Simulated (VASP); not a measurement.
Wanted: the native input for a VASP 6.6.1 run.

* Task: single point
* Functional: PBE
* Potentials or basis: VASP PAW PBE potentials, release 64 (Ga_d, O, La)
* Cutoff: 520 eV
* k mesh: 1 × 1 × 1
* Occupations: fermi-dirac, width 0.01 eV
* Spin: no spin polarisation
* Dipole correction: no
* Further INCAR settings: ALGO = Normal; EDIFF = 1e-06; NBANDS = 148

The structure of LaGa11O17 (a cell with a defect) lies in POSCAR:

```
LaGa11O17
1.0
    0.0000000000      9.2496621800      0.0000000000
   -1.3977182400      0.0000000000      5.7085775500
    6.2279771500     -1.5416103600      0.0067278600
Ga O La
11 17 1
Direct
    0.0871445378      0.6105180576      0.6885284133
    0.2010976685      0.2314343712      0.3528527785
    0.3439600059      0.2586472369      0.9257312321
   -0.0056030780      0.7322895428      0.1772266378
    0.5905314373      0.3877516686      0.2859051241
    0.6764694958      0.2648642260      0.8001096407
    0.3251639356      0.7845079665      0.1451330139
    0.7818623943      0.7237288387      0.6728438300
    0.8867939130      0.2843003805      0.3099396130
    1.0006781401      0.1812902254      0.8360295051
    0.6587370060      0.8078256162      0.1432584894
    0.1323455012      0.6642405556      0.0019733759
    0.1846978497      0.1731902206      1.0330468426
    0.2585018477      0.4052608370      0.6798720294
    0.0764214819      0.5333678800      0.3721977391
    0.0228168081      0.0489547528      0.3197148774
    0.4305476238      0.9256816619      0.9907231505
    0.5447172816      0.3930862353      0.9683230455
    0.6184350494      0.4595892544      0.6022866163
    0.3923387003      0.4982526477      0.2436318852
    0.3270840455     -0.0137332894      0.4143290299
    0.6368087085      0.9529200270      0.6699198797
    0.8055253506      0.7340840505     -0.0174989937
    0.8624058915      0.2785181227      0.9999758686
    0.9287371174      0.3798943316      0.6367176920
    0.7567469172      0.6153023425      0.3504623178
    0.6991412404      0.1244104245      0.2726637685
    0.9681124045      0.8716391466      0.6864495214
    0.4264956888      0.7251478767      0.6327584895
```

The input as run:

INCAR

```
ALGO     = Normal         # electronic algorithm
EDIFF    = 1E-6           # SCF threshold, eV
ENCUT    = 520            # plane-wave cutoff, eV
GGA      = PE             # functional
GGA_COMPAT= F            
ISIF     = 2              # what is computed and relaxed
ISMEAR   = -1             # smearing method
LASPH    = T              # aspherical terms in the spheres
LCHARG   = F              # write CHGCAR
LMAXMIX  = 6              # l up to which the mixer works
LREAL    = F              # projectors in reciprocal space
LWAVE    = F              # write WAVECAR
NBANDS   = 148            # bands
NELM     = 200            # most SCF steps
PREC     = Accurate       # precision mode
SIGMA    = 0.01           # smearing width, eV
```

KPOINTS

```
k-points
0
Gamma
  1 1 1
```

Potentials or basis: VASP PAW PBE potentials, release 64 (Ga_d, O, La).

Launch:

```sh
$ cat potpaw_PBE.64/Ga_d/POTCAR potpaw_PBE.64/O/POTCAR potpaw_PBE.64/La/POTCAR > POTCAR
$ mpirun -np 1 vasp_gam > vasp.out
```

Results of the run:

```json
{"Pressure": "12.2 GPa", "Largest force": "0.076 eV/Å"}
```

Caveat: the k points lie up to 1.10 Å⁻¹ apart, too coarse for converged energies, forces and pressures.

Run time: 2.3 min on 1 thread of Intel Xeon 8481C (shared host), peak memory 0.38 GiB.
